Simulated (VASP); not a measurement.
Zn, 1 atom in the cell. The structure is cubic, space group Pm-3m (No. 221). Conventional cell: a = 2.233 Å, b = 2.233 Å, c = 2.233 Å, α = 90.00°, β = 90.00°, γ = 90.00°. Zn (site symmetry m-3m) has 6 Zn at 2.23 Å within 3.0 Å. This isn't the form of Zn at room conditions, which is hcp.

| Property | Result |
| --- | --- |
| Program | VASP 6.6.1 |
| Task | relaxation of cell and atoms |
| Functional | LDA |
| Potentials or basis | VASP PAW LDA potentials, release 64 (Zn) |
| Cutoff | 500 eV |
| k mesh | 17 × 17 × 17 |
| Occupations | fermi-dirac, width 0.08 eV |
| Spin | no spin polarisation |
| Target pressure | 45 GPa |
| Dipole correction | no |
| Further INCAR settings | ALGO = Normal; EDIFF = 1e-07; IBRION = 2; EDIFFG = -0.005; NSW = 60; ISIF = 3 |

Potentials or basis: VASP PAW LDA potentials, release 64 (Zn).

Run with:

```sh
$ cat potpaw_LDA.64/Zn/POTCAR > POTCAR
$ mpirun -np 1 vasp_std > vasp.out
```

Hardware: 1 thread of Intel Xeon 8481C, with other jobs on the host.

Q: Estimate the wall time of this run.

A: Wall time 49 s on 1 thread of Intel Xeon 8481C (shared host), peak memory 0.13 GiB. Counts: scf iterations 35, k points 165, ion steps 4.
